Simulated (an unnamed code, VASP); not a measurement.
Sc2GaS in VASP and in the unnamed code

```
Sc Ga S
1.0
     3.79925    0.00000    0.00000
     0.00000    3.79925    0.00000
     0.00000    0.00000    7.11824
Sc Ga S
2 1 1
Cartesian
  1.8996 0.0000 1.6320
  0.0000 1.8996 5.4863
  0.0000 0.0000 3.5591
  1.8996 1.8996 0.0000
```

Change from the starting cell: species swapped into the ZnCdS2 type (P-4m2, No. 115).

Alike in both runs: functional PBE; k mesh 4 × 4 × 4; occupations gaussian, width 0.1 eV; no spin polarisation.

The unnamed code relaxed the structure, and its values are those at the end. VASP's run is a single point on that final structure, the one shown.

|  | VASP | unnamed code |
| --- | --- | --- |
| version | VASP 6.6.1 | unnamed code |
| potentials or method | VASP PAW PBE potentials, release 64 (Sc_sv, Ga_d, S) | scalar-relativistic, plane waves, PAW |
| plane-wave cutoff (eV) | 520 | 420 |
| valence electrons in the cell | 41 | 41 |

|  | VASP | unnamed code | unnamed code less VASP |
| --- | --- | --- | --- |
| gap on the k mesh at the Fermi level (eV) | none | none | - |
| pressure (GPa) | 0.2 | 0.0 | -0.12 |
| rms of the force components (eV/Å) | 0.012 | 0.007 | -0.0045 |

A gap of «none» marks a metal or a gap that the smearing closes.

The k mesh is coarse, so the values compare programs but aren't converged.

Cost of the runs:

- unnamed code: 77 s of wall time on 1 thread of an Intel Xeon Platinum 8175M (Skylake/Cascade Lake), started by `dft run input.yaml --threads 1 --pin off --max-ram 2560MiB --backend cpu --events-out ev --progress --plain --runs-dir out`.

Each run was timed once on a shared host, so it is rough. The unnamed code's time covers its whole relaxation, of 12 steps. The unnamed code was a development build. These times show the scale of the cost.
